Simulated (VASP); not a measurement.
Input of a VASP 6.6.1 run:

Contents of INCAR:

```
SYSTEM = BN
ALGO = Normal
EDIFF = 1E-6
ENCUT = 600
GGA = PE
GGA_COMPAT = .False.
ISIF = 2
ISMEAR = 0
LASPH = .True.
LCHARG = .True.
LELF = .True.
LREAL = .False.
LVHAR = .True.
LWAVE = .False.
NBANDS = 16
NELM = 120
PREC = Accurate
SIGMA = 0.05
```

Contents of KPOINTS:

```
k-points
0
Gamma
  12 12 6
  0 0 0
```

Contents of POSCAR:

```
BN
1.0
    2.5684090208      0.0000000000      0.0000000000
   -1.2842045104      2.2243074593      0.0000000000
    0.0000000000      0.0000000000      4.1793151586
B N
2 2
Direct
    0.6666666667      0.3333333333      0.9998064452
    0.3333333333      0.6666666667      0.4998064452
    0.6666666667      0.3333333333      0.6488647181
    0.3333333333      0.6666666667      0.1488647181
```

Potentials or basis: VASP PAW PBE potentials, release 64 (B, N).

Command:

```sh
$ cat potpaw_PBE.64/B/POTCAR potpaw_PBE.64/N/POTCAR > POTCAR
$ mpirun -np 1 vasp_std > vasp.out
```

Question: Estimate the largest force.

Answer: 2.957 eV/Å.

Question: Predict the pressure.

Answer: 3.6 GPa.

Forces in eV/Å, atoms in the order of the input:
```
B    0.000  0.000  2.957
B    0.000  0.000  2.957
N    0.000  0.000 -2.957
N    0.000  0.000 -2.957
```

Caveat: the stress differs along the axes, from -5 to 21 GPa; forces of over 1 eV/Å act on the atoms, so gaps and moduli don't describe the material at rest.

Time and hardware: the PBE single point behind this (4 atoms in its input) took 24 s of wall time on one MPI rank of Intel Xeon 8481C. The host was shared, so the time is rough.
